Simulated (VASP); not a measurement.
Crystal: NiO.

```
Ni O
1.0
     0.00000    2.08590    2.08590
     2.08590    0.00000    2.08590
     2.08590    2.08590    0.00000
Ni O
1 1
Direct
  0.00000 0.00000 0.00000
  0.50000 0.50000 0.50000
```

Program: VASP 6.6.1. Alike in all runs: task single point; level PBE+U; potentials or basis VASP PAW PBE potentials, release 64 (Ni, O); spin collinear, ferromagnetic start; cell as given; k mesh 9 × 9 × 9; cutoff (eV) 600; smearing fermi-dirac 0.1 eV.

Question: Order these runs on this cell by their pressure, lowest first.
A. U Ni d U = 2.0 eV
B. U Ni d U = 6.0 eV
C. U Ni d U = 4.0 eV

Answer: B (3.4 GPa), C (5.5 GPa), A (7.1 GPa).

Caveats: the cell stands under pressure; a cell with one magnetic atom can't hold antiferromagnetic order, which such compounds often take.

Time and hardware: 3 timed runs behind this (PBE+U single point; inputs of 2 atoms) took 11 to 13 s of wall time each, on one MPI rank of Intel Xeon 8481C. The hosts were shared with other jobs, which can slow a run.
